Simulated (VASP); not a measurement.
# P (Fm-3m) in VASP: settings compared, part 2 of 2

VASP 6.6.1. Earlier steps stand in the parts before.

## 4. Single point, r2SCAN

File POSCAR:

```
P
1.0
    0.0000000000      1.9381902623      1.9381902623
    1.9381902623      0.0000000000      1.9381902623
    1.9381902623      1.9381902623      0.0000000000
P
1
Direct
    0.0000000000      0.0000000000      0.0000000000
```

File INCAR.step1:

```
SYSTEM = P
  ALGO = Normal
  EDIFF = 1E-5
  ENCUT = 550
  GGA = PE
  GGA_COMPAT = .False.
  ISMEAR = -1
  LASPH = .True.
  LCHARG = .False.
  LREAL = .False.
  LWAVE = .True.
  NBANDS = 8
  NELM = 120
  PREC = Accurate
  SIGMA = 0.05
```

File INCAR.step2:

```
SYSTEM = P
  ALGO = Normal
  EDIFF = 1E-6
  ENCUT = 550
  GGA_COMPAT = .False.
  ISIF = 2
  ISMEAR = -1
  ISTART = 1
  LASPH = .True.
  LCHARG = .False.
  LMIXTAU = .True.
  LREAL = .False.
  LWAVE = .False.
  METAGGA = R2SCAN
  NBANDS = 8
  NELM = 120
  PREC = Accurate
  SIGMA = 0.05
```

File KPOINTS:

```
k-points
0
Gamma
  20 20 20
  0 0 0
```

Potentials or basis: VASP PAW PBE potentials, release 64 (P).

Command:

```console
$ cat potpaw_PBE.64/P/POTCAR > POTCAR
$ cp INCAR.step1 INCAR
$ mpirun -np 1 vasp_std > vasp.out
$ cp INCAR.step2 INCAR
$ mpirun -np 1 vasp_std > vasp.out
```

OUTCAR:

```text
SYSTEM = P
   EDIFF = 1E-6
   ENCUT = 550
   ISIF = 2
   ISMEAR = -1
   ISTART = 1
   LASPH = .True.
   LREAL = .False.
   METAGGA = R2SCAN
   NELM = 120
   PREC = Accurate

 ion  position               nearest neighbor table
   1  0.000  0.000  0.000-

  LATTYP: Found a face centered cubic cell.
 ALAT       =     3.8763805246

  Lattice vectors:

 A1 = (   0.0000000000,   1.9381902623,   1.9381902623)
 A2 = (   1.9381902623,   0.0000000000,   1.9381902623)
 A3 = (   1.9381902623,   1.9381902623,   0.0000000000)

Analysis of symmetry for initial positions (statically):
=====================================================================
 Subroutine PRICEL returns:
 Original cell was already a primitive cell.

 Routine SETGRP: Setting up the symmetry group for a
 face centered cubic supercell.

 Subroutine GETGRP returns: Found 48 space group operations
 (whereof 48 operations were pure point group operations)
 out of a pool of 48 trial point group operations.

The static configuration has the point symmetry O_h .

Analysis of symmetry for dynamics (positions and initial velocities):
=====================================================================
 Subroutine PRICEL returns:
 Original cell was already a primitive cell.

 Routine SETGRP: Setting up the symmetry group for a
 face centered cubic supercell.

 Subroutine GETGRP returns: Found 48 space group operations
 (whereof 48 operations were pure point group operations)
 out of a pool of 48 trial point group operations.

The dynamic configuration has the point symmetry O_h .

 Subroutine INISYM returns: Found 48 space group operations
 (whereof 48 operations are pure point group operations),
 and found     1 'primitive' translations

----------------------------------------------------------------------------------------

                                     Primitive cell

  volume of cell :      14.5619

  direct lattice vectors                    reciprocal lattice vectors
     0.000000000  1.938190262  1.938190262    -0.257972610  0.257972610  0.257972610
     1.938190262  0.000000000  1.938190262     0.257972610 -0.257972610  0.257972610
     1.938190262  1.938190262  0.000000000     0.257972610  0.257972610 -0.257972610

  length of vectors
     2.741014955  2.741014955  2.741014955     0.446821667  0.446821667  0.446821667

  position of ions in fractional coordinates (direct lattice)
     0.000000000  0.000000000  0.000000000

  ion indices of the primitive-cell ions
   primitive index   ion index
                 1           1

----------------------------------------------------------------------------------------

 KPOINTS: k-points

Automatic generation of k-mesh.
 Grid dimensions read from file:
 generate k-points for:   20   20   20

 Generating k-lattice:

  Cartesian coordinates                     Fractional coordinates (reciprocal lattice)
    -0.012898630  0.012898630  0.012898630     0.050000000  0.000000000  0.000000000
     0.012898630 -0.012898630  0.012898630     0.000000000  0.050000000  0.000000000
     0.012898630  0.012898630 -0.012898630     0.000000000  0.000000000  0.050000000

  Length of vectors
     0.022341083  0.022341083  0.022341083

  Shift w.r.t. Gamma in fractional coordinates (k-lattice)
     0.000000000  0.000000000  0.000000000

 Subroutine IBZKPT returns following result:
 ===========================================

 Found    256 irreducible k-points:

 Following reciprocal coordinates:
            Coordinates               Weight
  0.000000  0.000000  0.000000      1.000000
  0.050000  0.000000  0.000000      8.000000
  0.100000  0.000000  0.000000      8.000000
  0.150000  0.000000  0.000000      8.000000
  0.200000  0.000000  0.000000      8.000000
  0.250000  0.000000  0.000000      8.000000
[... 16 lines left out ...]
 -0.400000  0.050000  0.000000     24.000000
 -0.350000  0.050000  0.000000     24.000000
 [... further k-points ...]
   k-points           NKPTS =    256   k-points in BZ     NKDIM =    256   number of bands    NBANDS=      8
   number of dos      NEDOS =    301   number of ions     NIONS =      1
   total plane-waves  NPLWV =  13824
   dimension x,y,z NGX =    24 NGY =   24 NGZ =   24
   dimension x,y,z NGXF=    48 NGYF=   48 NGZF=   48
   ions per type =               1
   NGX,Y,Z   is equivalent  to a cutoff of  14.56, 14.56, 14.56 a.u.
   NGXF,Y,Z  is equivalent  to a cutoff of  29.11, 29.11, 29.11 a.u.
 SYSTEM =  P
   PREC   = accura    normal or accurate (medium, high low for compatibility)
   ISTART =      1    job   : 0-new  1-cont  2-samecut
   ICHARG =      0    charge: 1-file 2-atom 10-const
   ISPIN  =      1    spin polarized calculation?
   LNONCOLLINEAR =      F non collinear calculations
   LSORBIT =      F    spin-orbit coupling
   LASPH  =      T    aspherical Exc in radial PAW
   ENCUT  =  550.0 eV  40.42 Ry    6.36 a.u.   5.24  5.24  5.24*2*pi/ulx,y,z
   NELM   =    120;   NELMIN=  2; NELMDL=  0     # of ELM steps
   EDIFF  = 0.1E-05   stopping-criterion for ELM
   LREAL  =      F    real-space projection
   EDIFFG = 0.1E-04   stopping-criterion for IOM
   NSW    =      0    number of steps for IOM
   IBRION =     -1    ionic relax: 0-MD 1-quasi-New 2-CG
   NFREE  =      0    steps in history (QN), initial steepest desc. (CG)
   ISIF   =      2    stress and relaxation
   ISYM   =      2    0-nonsym 1-usesym 2-fastsym
   POTIM  = 0.5000    time-step for ionic-motion
   TEBEG  =    0.0;   TEEND  =   0.0 temperature during run
   PSTRESS=    0.0 pullay stress
   NELECT =       5.0000    total number of electrons
   NUPDOWN=      -1.0000    fix difference up-down
   EMIN   =  10.00;   EMAX   =-10.00  energy-range for DOS
   EFERMI =   0.00;   METHOD = LEGACY
   ISMEAR =    -1;   SIGMA  =   0.05  broadening in eV -4-tet -1-fermi 0-gaus
   EFERMI_NEDOS =   21; number of points for ismear=-14 and -15
   IALGO  =     38    algorithm
   IMIX   =      4    mixing-type and parameters
     AMIX     =   0.40;   BMIX     =  1.00
     AMIX_MAG =   1.60;   BMIX_MAG =  1.00
  volume/ion in A,a.u.               =      14.56        98.27
  Fermi-wavevector in a.u.,A,eV,Ry     =   1.146371  2.166327 17.880312  1.314166
  Thomas-Fermi vector in A             =   2.283055
   LORBIT       =      0    0 simple, 1 ext, 2 COOP (PROOUT), +10 PAW based schemes
   METAGGA = R2SCAN    functional components
   LHFCALC =     F    Hartree Fock is set to
   AEXX    =    0.0000 exact exchange contribution
   IVDW    =     0    specifies the selected vdW correction
   LEPSILON=     F    determine dielectric tensor
   LRPA    =     F    only Hartree local field effects (RPA)
 non-spin polarized calculation
  energy-cutoff  :      550.00
  volume of cell :       14.56
 maximum number of plane-waves:       444
 NGX is ok and might be reduce to    24
   NGX = 11   NGY = 11   NGZ = 11

 number of electron       5.0000000 magnetization

 Free energy of the ion-electron system (eV)
  ---------------------------------------------------
  ext. energy  EPLUGINS =         0.00000000
  ---------------------------------------------------
  free energy    TOTEN  =        -7.85846182 eV

  energy without entropy =       -7.85419508  energy(sigma->0) =       -7.85632845

 E-fermi :   9.8032     XC(G=0): -12.2034

 val. band max:        9.7759338588   @ k =  -0.4500   0.5000   0.0500
 cond. band min:       9.8358346990   @ k =   0.4000   0.3000   0.0000
 fundamental gap:      0.0599008401
 Fermi energy:         9.8032188915

 k-point     1 :       0.0000    0.0000    0.0000
  band No.  band energies     occupation
      1      -7.4891      2.00000
      2      16.9770      0.00000
      3      16.9770      0.00000
      4      16.9770      0.00000
      5      21.8451      0.00000
      6      21.8451      0.00000
      7      21.8451      0.00000
      8      28.4452      0.00000

 k-point     2 :       0.0500    0.0000    0.0000
  band No.  band energies     occupation
      1      -7.4151      2.00000
      2      16.3302      0.00000
      3      16.8605      0.00000
      4      16.8605      0.00000
      5      21.9304      0.00000
      6      22.0388      0.00000
      7      22.0388      0.00000
      8      28.1603      0.00000
[... 221 lines left out ...]
 k-point    23 :      -0.4000    0.0500    0.0000
  band No.  band energies     occupation
      1      -2.5030      2.00000
      2       2.9794      2.00000
      3      14.1154      0.00000
      4      15.0070      0.00000
      5      21.0593      0.00000
      6      21.1687      0.00000
      7      21.6637      0.00000
      8      28.1484      0.00000

 k-point    24 :      -0.3500    0.0500    0.0000
  band No.  band energies     occupation
      1      -3.5447      2.00000
      2       4.5902      2.00000
      3      14.1158      0.00000
      4      15.2712      0.00000
      5      21.4134      0.00000
      6      21.5411      0.00000
      7      21.7365      0.00000
      8      28.5767      0.00000

 [... further k-points ...]
[... 5 lines left out ...]
  --------------------------------------------------------------------------------------
  -------------------------------------------------------------------------------------
  Total        0.0779605      0.0779605      0.0779605     -0.0000000      0.0000000     -0.0000000
  in kB        8.5776069      8.5776069      8.5776069     -0.0000000      0.0000000     -0.0000000
  external PRESSURE =       8.5776069 kB  Pullay stress =       0.0000000 kB

 VOLUME and BASIS-vectors are now :
 -----------------------------------------------------------------------------
  energy-cutoff  :      550.00
  volume of cell :       14.56
      direct lattice vectors                 reciprocal lattice vectors
     0.000000000  1.938190262  1.938190262    -0.257972610  0.257972610  0.257972610
     1.938190262  0.000000000  1.938190262     0.257972610 -0.257972610  0.257972610
     1.938190262  1.938190262  0.000000000     0.257972610  0.257972610 -0.257972610

 POSITION                                       TOTAL-FORCE (eV/Angst)
 -----------------------------------------------------------------------------------
      0.00000      0.00000      0.00000         0.000000      0.000000      0.000000
 -----------------------------------------------------------------------------------
    total drift:                                0.000000      0.000000     -0.000000

  FREE ENERGIE OF THE ION-ELECTRON SYSTEM (eV)
  ---------------------------------------------------
  free  energy   TOTEN  =        -7.8584618180 eV

  energy  without entropy=       -7.8541950759  energy(sigma->0) =       -7.85632845
```

Run time: 43 s. Hardware: 1 thread of Intel Xeon 8481C, shared host; peak memory 0.16 GiB.

Results:

```yaml
Free_energy: -7.8585 eV
Pressure: 0.9 GPa
Band_gap_on_the_k_mesh: zero (an odd number of electrons rules out a gap without spin polarisation)
```

Levels at points of the mesh, in eV from the Fermi level:
```csv
k point,band 1,band 2,band 3,band 4,band 5,band 6
"(0.00, 0.00, 0.00)",-17.29,7.17,7.17,7.17,12.04,12.04
"(0.50, 0.00, 0.00)",-11.11,-8.52,5.05,5.05,11.06,11.06
"(0.50, 0.50, 0.00)",-8.25,-7.18,0.66,0.66,4.61,5.55
```

Caveat: the PAW data sets were made with another functional, which shifts forces and pressure a little; an odd number of electrons without spin polarisation forces a metal; a magnetic or distorted state may lie lower.

## 5. The runs side by side

```tsv
level	cutoff (eV)	gap on the mesh (eV)	pressure (GPa)
PBE	500	none	-0.2
PBEsol	500	none	-3.8
r2SCAN	550	none	0.9
```

Alike in all rows: task single point; potentials or basis VASP PAW PBE potentials, release 64 (P); no spin polarisation; cell a = 2.741 Å, angles 60.0°, 1 atom; k mesh 20 × 20 × 20; smearing fermi-dirac 0.05 eV.

The pressure there spans -3.8 GPa (PBEsol) to 0.9 GPa (r2SCAN); a positive pressure means that this level wants a larger cell, a negative one a smaller.

Caveats: an odd number of electrons without spin polarisation forces a metal; a magnetic or distorted state may lie lower; the PAW data sets were made with another functional, which shifts forces and pressure a little (at least some runs); the cell stands under tension (at least some runs).

Absolute energies hang on the potentials; compare differences alone.

The gap in the log of VASP goes by the Fermi energy; the results here count the filled bands.